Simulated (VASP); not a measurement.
# SrTlBr3 (Pm-3m) in VASP: further runs

The runs below take SrTlBr3 through single point, relaxation of cell and atoms, with PBE.

Program: VASP 6.6.1. These are calculated values, not measurements. Logs are shortened: lines on timing, memory, paths and dates and some standing lists are left out, and cuts for length are marked.

## 1. The cell of the first run

The structure is cubic, space group Pm-3m (No. 221). The conventional cell has a = 5.589 Å, b = 5.589 Å, c = 5.589 Å, α = 90.00°, β = 90.00°, γ = 90.00°. Within 5.2 Å of Sr (site symmetry m-3m) lie 12 Br at 3.95 Å and 8 Tl at 4.84 Å. Within 3.7 Å of Tl (site symmetry m-3m) lie 6 Br at 2.79 Å. Within 3.7 Å of Br (site symmetry 4/mmm) lie 2 Tl at 2.79 Å.

The cell was generated, and may not be a known phase.

## 2. Single point, PBE

Input file INCAR:

```
PREC = Accurate
ENCUT = 500
EDIFF = 1E-6
ISMEAR = 0
SIGMA = 0.1
LREAL = False
LASPH = True
NELM = 120
ALGO = Normal
ISIF = 2
LWAVE = False
LCHARG = False
GGA = PE
NBANDS = 30
GGA_COMPAT = False
```

Input file KPOINTS:

```
regular mesh
0
Gamma
  4 4 4
```

Input file POSCAR:

```
SrTlBr3
1.0
    5.5886888200      0.0000000000      0.0000000000
    0.0000000000      5.5886888200      0.0000000000
    0.0000000000      0.0000000000      5.5886888200
Sr Tl Br
1 1 3
Direct
    0.0000000000      0.0000000000      0.0000000000
    0.5000000000      0.5000000000      0.5000000000
    0.0000000000      0.5000000000      0.5000000000
    0.5000000000      0.0000000000      0.5000000000
    0.5000000000      0.5000000000      0.0000000000
```

Potentials or basis: VASP PAW PBE potentials, release 64 (Sr_sv, Tl_d, Br).

The run is started by

```
cat potpaw_PBE.64/Sr_sv/POTCAR potpaw_PBE.64/Tl_d/POTCAR potpaw_PBE.64/Br/POTCAR > POTCAR
mpirun -np 1 vasp_std > vasp.out
```

OUTCAR:

```text
PREC = Accurate
   ENCUT = 500
   EDIFF = 1E-6
   ISMEAR = 0
   LREAL = False
   LASPH = True
   NELM = 120
   ISIF = 2
   GGA = PE

 ion  position               nearest neighbor table
   1  0.000  0.000  0.000-   3 3.95   4 3.95   5 3.95   3 3.95   4 3.95   3 3.95   5 3.95   3 3.95
                             4 3.95   5 3.95   4 3.95   5 3.95
   2  0.500  0.500  0.500-   3 2.79   4 2.79   5 2.79   5 2.79   4 2.79   3 2.79
   3  0.000  0.500  0.500-   2 2.79   2 2.79   1 3.95   1 3.95   1 3.95   1 3.95
   4  0.500  0.000  0.500-   2 2.79   2 2.79   1 3.95   1 3.95   1 3.95   1 3.95
   5  0.500  0.500  0.000-   2 2.79   2 2.79   1 3.95   1 3.95   1 3.95   1 3.95

  LATTYP: Found a simple cubic cell.
 ALAT       =     5.5886888200

  Lattice vectors:

 A1 = (   5.5886888200,   0.0000000000,   0.0000000000)
 A2 = (   0.0000000000,   5.5886888200,   0.0000000000)
 A3 = (   0.0000000000,   0.0000000000,   5.5886888200)

Analysis of symmetry for initial positions (statically):
=====================================================================
 Subroutine PRICEL returns:
 Original cell was already a primitive cell.

 Routine SETGRP: Setting up the symmetry group for a
 simple cubic supercell.

 Subroutine GETGRP returns: Found 48 space group operations
 (whereof 48 operations were pure point group operations)
 out of a pool of 48 trial point group operations.

The static configuration has the point symmetry O_h .

Analysis of symmetry for dynamics (positions and initial velocities):
=====================================================================
 Subroutine PRICEL returns:
 Original cell was already a primitive cell.

 Routine SETGRP: Setting up the symmetry group for a
 simple cubic supercell.

 Subroutine GETGRP returns: Found 48 space group operations
 (whereof 48 operations were pure point group operations)
 out of a pool of 48 trial point group operations.

The dynamic configuration has the point symmetry O_h .

 Subroutine INISYM returns: Found 48 space group operations
 (whereof 48 operations are pure point group operations),
 and found     1 'primitive' translations

----------------------------------------------------------------------------------------

                                     Primitive cell

  volume of cell :     174.5540

  direct lattice vectors                    reciprocal lattice vectors
     5.588688820  0.000000000  0.000000000     0.178932847  0.000000000  0.000000000
     0.000000000  5.588688820  0.000000000     0.000000000  0.178932847  0.000000000
     0.000000000  0.000000000  5.588688820     0.000000000  0.000000000  0.178932847

  length of vectors
     5.588688820  5.588688820  5.588688820     0.178932847  0.178932847  0.178932847

  position of ions in fractional coordinates (direct lattice)
     0.000000000  0.000000000  0.000000000
     0.500000000  0.500000000  0.500000000
     0.000000000  0.500000000  0.500000000
     0.500000000  0.000000000  0.500000000
     0.500000000  0.500000000  0.000000000

  ion indices of the primitive-cell ions
   primitive index   ion index
                 1           1
                 2           2
                 3           3
                 4           4
                 5           5

----------------------------------------------------------------------------------------

 KPOINTS: regular mesh

Automatic generation of k-mesh.
 Grid dimensions read from file:
 generate k-points for:    4    4    4

 Generating k-lattice:

  Cartesian coordinates                     Fractional coordinates (reciprocal lattice)
     0.044733212  0.000000000  0.000000000     0.250000000  0.000000000  0.000000000
     0.000000000  0.044733212  0.000000000     0.000000000  0.250000000  0.000000000
     0.000000000  0.000000000  0.044733212     0.000000000  0.000000000  0.250000000

  Length of vectors
     0.044733212  0.044733212  0.044733212

  Shift w.r.t. Gamma in fractional coordinates (k-lattice)
     0.000000000  0.000000000  0.000000000

 Subroutine IBZKPT returns following result:
 ===========================================

 Found     10 irreducible k-points:

 Following reciprocal coordinates:
            Coordinates               Weight
  0.000000  0.000000  0.000000      1.000000
  0.250000  0.000000  0.000000      6.000000
  0.500000  0.000000  0.000000      3.000000
  0.250000  0.250000  0.000000     12.000000
  0.500000  0.250000  0.000000     12.000000
  0.500000  0.500000  0.000000      3.000000
  0.250000  0.250000  0.250000      8.000000
  0.500000  0.250000  0.250000     12.000000
  0.500000  0.500000  0.250000      6.000000
  0.500000  0.500000  0.500000      1.000000
   k-points           NKPTS =     10   k-points in BZ     NKDIM =     10   number of bands    NBANDS=     30
   number of dos      NEDOS =    301   number of ions     NIONS =      5
   total plane-waves  NPLWV =  74088
   dimension x,y,z NGX =    42 NGY =   42 NGZ =   42
   dimension x,y,z NGXF=    84 NGYF=   84 NGZF=   84
   ions per type =               1   1   3
   NGX,Y,Z   is equivalent  to a cutoff of  12.49, 12.49, 12.49 a.u.
   NGXF,Y,Z  is equivalent  to a cutoff of  24.99, 24.99, 24.99 a.u.
 SYSTEM =  unknown system
   PREC   = accura    normal or accurate (medium, high low for compatibility)
   ISTART =      0    job   : 0-new  1-cont  2-samecut
   ICHARG =      2    charge: 1-file 2-atom 10-const
   ISPIN  =      1    spin polarized calculation?
   LNONCOLLINEAR =      F non collinear calculations
   LSORBIT =      F    spin-orbit coupling
   LASPH  =      T    aspherical Exc in radial PAW
   ENCUT  =  500.0 eV  36.75 Ry    6.06 a.u.  10.19 10.19 10.19*2*pi/ulx,y,z
   NELM   =    120;   NELMIN=  2; NELMDL= -5     # of ELM steps
   EDIFF  = 0.1E-05   stopping-criterion for ELM
   LREAL  =      F    real-space projection
   EDIFFG = 0.1E-04   stopping-criterion for IOM
   NSW    =      0    number of steps for IOM
   IBRION =     -1    ionic relax: 0-MD 1-quasi-New 2-CG
   NFREE  =      0    steps in history (QN), initial steepest desc. (CG)
   ISIF   =      2    stress and relaxation
   ISYM   =      2    0-nonsym 1-usesym 2-fastsym
   POTIM  = 0.5000    time-step for ionic-motion
   TEBEG  =    0.0;   TEEND  =   0.0 temperature during run
   PSTRESS=    0.0 pullay stress
   NELECT =      44.0000    total number of electrons
   NUPDOWN=      -1.0000    fix difference up-down
   EMIN   =  10.00;   EMAX   =-10.00  energy-range for DOS
   EFERMI =   0.00;   METHOD = LEGACY
   ISMEAR =     0;   SIGMA  =   0.10  broadening in eV -4-tet -1-fermi 0-gaus
   EFERMI_NEDOS =   21; number of points for ismear=-14 and -15
   IALGO  =     38    algorithm
   IMIX   =      4    mixing-type and parameters
     AMIX     =   0.40;   BMIX     =  1.00
     AMIX_MAG =   1.60;   BMIX_MAG =  1.00
  volume/ion in A,a.u.               =      34.91       235.59
  Fermi-wavevector in a.u.,A,eV,Ry     =   1.034147  1.954255 14.550899  1.069461
  Thomas-Fermi vector in A             =   2.168429
   LORBIT       =      0    0 simple, 1 ext, 2 COOP (PROOUT), +10 PAW based schemes
   GGA     = PE    functional components
   LHFCALC =     F    Hartree Fock is set to
   AEXX    =    0.0000 exact exchange contribution
   IVDW    =     0    specifies the selected vdW correction
   LEPSILON=     F    determine dielectric tensor
   LRPA    =     F    only Hartree local field effects (RPA)
 non-spin polarized calculation
 Gauss-broadening in eV      SIGMA  =   0.10
  energy-cutoff  :      500.00
  volume of cell :      174.55
 maximum number of plane-waves:      4468
 NGX is ok and might be reduce to    42

 number of electron      44.0000000 magnetization

 Free energy of the ion-electron system (eV)
  ---------------------------------------------------
  ext. energy  EPLUGINS =         0.00000000
  ---------------------------------------------------
  free energy    TOTEN  =       -13.23201664 eV

  energy without entropy =      -13.22645653  energy(sigma->0) =      -13.22923658

 E-fermi :   4.0125     XC(G=0):  -8.1437

 val. band max:        3.8842821015   @ k =   0.5000   0.5000   0.5000
 cond. band min:       4.0163503933   @ k =   0.5000   0.5000   0.0000
 fundamental gap:      0.1320682917
 Fermi energy:         4.0125340407

 k-point     1 :       0.0000    0.0000    0.0000
  band No.  band energies     occupation
      1     -35.1959      2.00000
      2     -17.0658      2.00000
      3     -17.0658      2.00000
      4     -17.0658      2.00000
      5     -12.8546      2.00000
      6     -12.3870      2.00000
[... 22 lines left out ...]
     29       9.6377      0.00000
     30       9.6463      0.00000

 k-point     2 :       0.2500    0.0000    0.0000
  band No.  band energies     occupation
      1     -35.1958      2.00000
      2     -17.0686      2.00000
      3     -17.0656      2.00000
      4     -17.0656      2.00000
      5     -12.7792      2.00000
      6     -12.3913      2.00000
[... 22 lines left out ...]
     29       7.7092      0.00000
     30       8.7166      0.00000

 k-point     3 :       0.5000    0.0000    0.0000
  band No.  band energies     occupation
      1     -35.1958      2.00000
      2     -17.0714      2.00000
      3     -17.0654      2.00000
      4     -17.0654      2.00000
      5     -12.6937      2.00000
      6     -12.4022      2.00000
[... 22 lines left out ...]
     29       5.8400      0.00000
     30       7.3774      0.00000

 k-point     4 :       0.2500    0.2500    0.0000
  band No.  band energies     occupation
      1     -35.1958      2.00000
      2     -17.0684      2.00000
      3     -17.0679      2.00000
      4     -17.0654      2.00000
      5     -12.7054      2.00000
      6     -12.3893      2.00000
[... 154 lines left out ...]
     29       6.5851      0.00000
     30       7.0720      0.00000

 k-point     9 :       0.5000    0.5000    0.2500
  band No.  band energies     occupation
      1     -35.1957      2.00000
      2     -17.0694      2.00000
      3     -17.0694      2.00000
      4     -17.0669      2.00000
      5     -12.4697      2.00000
      6     -12.3909      2.00000
[... 22 lines left out ...]
     29       6.4882      0.00000
     30       6.4882      0.00000

 k-point    10 :       0.5000    0.5000    0.5000
  band No.  band energies     occupation
      1     -35.1957      2.00000
      2     -17.0687      2.00000
      3     -17.0687      2.00000
      4     -17.0687      2.00000
      5     -12.3906      2.00000
      6     -12.3906      2.00000
[... 22 lines left out ...]
     29       6.3862      0.00000
     30       6.3862      0.00000

------------------------ aborting loop because EDIFF is reached ----------------------------------------

  FORCE on cell =-STRESS in cart. coord.  units (eV):
  Direction    XX          YY          ZZ          XY          YZ          ZX
  --------------------------------------------------------------------------------------
  -------------------------------------------------------------------------------------
  Total        5.3049604      5.3049604      5.3049604      0.0000000      0.0000000     -0.0000000
  in kB       48.6925975     48.6925975     48.6925975      0.0000000      0.0000000     -0.0000000
  external PRESSURE =      48.6925975 kB  Pullay stress =       0.0000000 kB

 VOLUME and BASIS-vectors are now :
 -----------------------------------------------------------------------------
  energy-cutoff  :      500.00
  volume of cell :      174.55
      direct lattice vectors                 reciprocal lattice vectors
     5.588688820  0.000000000  0.000000000     0.178932847  0.000000000  0.000000000
     0.000000000  5.588688820  0.000000000     0.000000000  0.178932847  0.000000000
     0.000000000  0.000000000  5.588688820     0.000000000  0.000000000  0.178932847

 POSITION                                       TOTAL-FORCE (eV/Angst)
 -----------------------------------------------------------------------------------
      0.00000      0.00000      0.00000         0.000000      0.000000      0.000000
      2.79434      2.79434      2.79434         0.000000      0.000000      0.000000
      0.00000      2.79434      2.79434         0.000000      0.000000      0.000000
      2.79434      0.00000      2.79434         0.000000      0.000000      0.000000
      2.79434      2.79434      0.00000         0.000000      0.000000      0.000000
 -----------------------------------------------------------------------------------
    total drift:                                0.000000     -0.000000     -0.000000

  FREE ENERGIE OF THE ION-ELECTRON SYSTEM (eV)
  ---------------------------------------------------
  free  energy   TOTEN  =       -13.2320166357 eV

  energy  without entropy=      -13.2264565316  energy(sigma->0) =      -13.22923658
```

Wall time 50 s (1 thread of Intel Xeon 8481C, shared host); peak memory 0.28 GiB.

What came out:

| Property | Result |
| --- | --- |
| Free energy | -13.2320 eV |
| Pressure | 4.9 GPa |
| Band gap on the k mesh | zero (bands 22 and 23 overlap by 1.39 eV) |

Caveat: the cell stands under pressure; spin-orbit coupling is left out, which moves the levels of the heavy elements.

## 3. Single point, PBE

This run uses another cell than the first one, of 41.24 Å³/atom.

Input file INCAR:

```
PREC = Accurate
ENCUT = 500
EDIFF = 1E-6
ISMEAR = 0
SIGMA = 0.1
LREAL = F
LASPH = T
NELM = 120
ALGO = Normal
ISIF = 2
LWAVE = F
LCHARG = F
GGA = PE
NBANDS = 30
GGA_COMPAT = F
```

KPOINTS is that of step 2.

POSCAR, as its differences from that of step 2:

```diff
@@ -2,5 +2,5 @@
 1.0
-    5.5886888200      0.0000000000      0.0000000000
-    0.0000000000      5.5886888200      0.0000000000
-    0.0000000000      0.0000000000      5.5886888200
+    5.9077208487      0.0000000000      0.0000000000
+    0.0000000000      5.9077208487      0.0000000000
+    0.0000000000      0.0000000000      5.9077208487
 Sr Tl Br
```

Potentials or basis: VASP PAW PBE potentials, release 64 (Sr_sv, Tl_d, Br).

The run is started by

```
cat potpaw_PBE.64/Sr_sv/POTCAR potpaw_PBE.64/Tl_d/POTCAR potpaw_PBE.64/Br/POTCAR > POTCAR
mpirun -np 1 vasp_std > vasp.out
```

OUTCAR:

```text
PREC = Accurate
   ENCUT = 500
   EDIFF = 1E-6
   ISMEAR = 0
   LREAL = F
   LASPH = T
   NELM = 120
   ISIF = 2
   GGA = PE

 ion  position               nearest neighbor table
   1  0.000  0.000  0.000-
   2  0.500  0.500  0.500-   3 2.95   4 2.95   5 2.95   5 2.95   4 2.95   3 2.95
   3  0.000  0.500  0.500-   2 2.95   2 2.95
   4  0.500  0.000  0.500-   2 2.95   2 2.95
   5  0.500  0.500  0.000-   2 2.95   2 2.95

  LATTYP: Found a simple cubic cell.
 ALAT       =     5.9077208487

  Lattice vectors:

 A1 = (   5.9077208487,   0.0000000000,   0.0000000000)
 A2 = (   0.0000000000,   5.9077208487,   0.0000000000)
 A3 = (   0.0000000000,   0.0000000000,   5.9077208487)

Analysis of symmetry for initial positions (statically):
=====================================================================
 Subroutine PRICEL returns:
 Original cell was already a primitive cell.

 Routine SETGRP: Setting up the symmetry group for a
 simple cubic supercell.

 Subroutine GETGRP returns: Found 48 space group operations
 (whereof 48 operations were pure point group operations)
 out of a pool of 48 trial point group operations.

The static configuration has the point symmetry O_h .

Analysis of symmetry for dynamics (positions and initial velocities):
=====================================================================
 Subroutine PRICEL returns:
 Original cell was already a primitive cell.

 Routine SETGRP: Setting up the symmetry group for a
 simple cubic supercell.

 Subroutine GETGRP returns: Found 48 space group operations
 (whereof 48 operations were pure point group operations)
 out of a pool of 48 trial point group operations.
[... 106 lines left out ...]
   EFERMI =   0.00;   METHOD = LEGACY
   ISMEAR =     0;   SIGMA  =   0.10  broadening in eV -4-tet -1-fermi 0-gaus
   EFERMI_NEDOS =   21; number of points for ismear=-14 and -15
   IALGO  =     38    algorithm
   IMIX   =      4    mixing-type and parameters
     AMIX     =   0.40;   BMIX     =  1.00
     AMIX_MAG =   1.60;   BMIX_MAG =  1.00
  volume/ion in A,a.u.               =      41.24       278.28
  Fermi-wavevector in a.u.,A,eV,Ry     =   0.978301  1.848721 13.021762  0.957073
  Thomas-Fermi vector in A             =   2.109066
   LORBIT       =      0    0 simple, 1 ext, 2 COOP (PROOUT), +10 PAW based schemes
   GGA     = PE    functional components
   LHFCALC =     F    Hartree Fock is set to
   AEXX    =    0.0000 exact exchange contribution
   IVDW    =     0    specifies the selected vdW correction
   LEPSILON=     F    determine dielectric tensor
   LRPA    =     F    only Hartree local field effects (RPA)
 non-spin polarized calculation
 Gauss-broadening in eV      SIGMA  =   0.10
  energy-cutoff  :      500.00
  volume of cell :      206.19
 maximum number of plane-waves:      5257
 NGX is ok and might be reduce to    48

 number of electron      43.9999998 magnetization

 Free energy of the ion-electron system (eV)
  ---------------------------------------------------
  ext. energy  EPLUGINS =         0.00000000
  ---------------------------------------------------
  free energy    TOTEN  =       -13.68283962 eV

  energy without entropy =      -13.67581485  energy(sigma->0) =      -13.67932723

 E-fermi :   2.3815     XC(G=0):  -7.4517

 val. band max:        2.3164625938   @ k =   0.2500   0.0000   0.0000
 cond. band min:       2.4461273822   @ k =   0.5000   0.5000   0.2500
 fundamental gap:      0.1296647884
 Fermi energy:         2.3815192026

 k-point     1 :       0.0000    0.0000    0.0000
  band No.  band energies     occupation
      1     -36.8762      2.00000
      2     -18.7258      2.00000
      3     -18.7258      2.00000
      4     -18.7258      2.00000
      5     -13.2580      2.00000
      6     -12.9641      2.00000
[... 319 lines left out ...]
     29       5.0932      0.00000
     30       5.0932      0.00000

------------------------ aborting loop because EDIFF is reached ----------------------------------------

  FORCE on cell =-STRESS in cart. coord.  units (eV):
  Direction    XX          YY          ZZ          XY          YZ          ZX
  --------------------------------------------------------------------------------------
  -------------------------------------------------------------------------------------
  Total        0.4063519      0.4063519      0.4063519      0.0000000     -0.0000000      0.0000000
  in kB        3.1575696      3.1575696      3.1575696      0.0000000     -0.0000000      0.0000000
  external PRESSURE =       3.1575696 kB  Pullay stress =       0.0000000 kB

 VOLUME and BASIS-vectors are now :
 -----------------------------------------------------------------------------
  energy-cutoff  :      500.00
  volume of cell :      206.19
      direct lattice vectors                 reciprocal lattice vectors
     5.907720849  0.000000000  0.000000000     0.169270016  0.000000000  0.000000000
     0.000000000  5.907720849  0.000000000     0.000000000  0.169270016  0.000000000
     0.000000000  0.000000000  5.907720849     0.000000000  0.000000000  0.169270016

 POSITION                                       TOTAL-FORCE (eV/Angst)
 -----------------------------------------------------------------------------------
      0.00000      0.00000      0.00000         0.000000      0.000000      0.000000
      2.95386      2.95386      2.95386         0.000000      0.000000      0.000000
      0.00000      2.95386      2.95386         0.000000      0.000000      0.000000
      2.95386      0.00000      2.95386         0.000000      0.000000      0.000000
      2.95386      2.95386      0.00000         0.000000      0.000000      0.000000
 -----------------------------------------------------------------------------------
    total drift:                                0.000000     -0.000000     -0.000000

  FREE ENERGIE OF THE ION-ELECTRON SYSTEM (eV)
  ---------------------------------------------------
  free  energy   TOTEN  =       -13.6828396184 eV

  energy  without entropy=      -13.6758148509  energy(sigma->0) =      -13.67932723
```

Wall time 76 s (1 thread of Intel Xeon 8481C, shared host); peak memory 0.34 GiB.

What came out:

```
Free energy            : -13.6828 eV
Pressure               : 0.3 GPa
Band gap on the k mesh : zero (bands 22 and 23 overlap by 0.87 eV)
```

Caveat: spin-orbit coupling is left out, which moves the levels of the heavy elements.

(Continued in part 2 of 2.)

The gap in the log of VASP goes by the Fermi energy; the results here count the filled bands.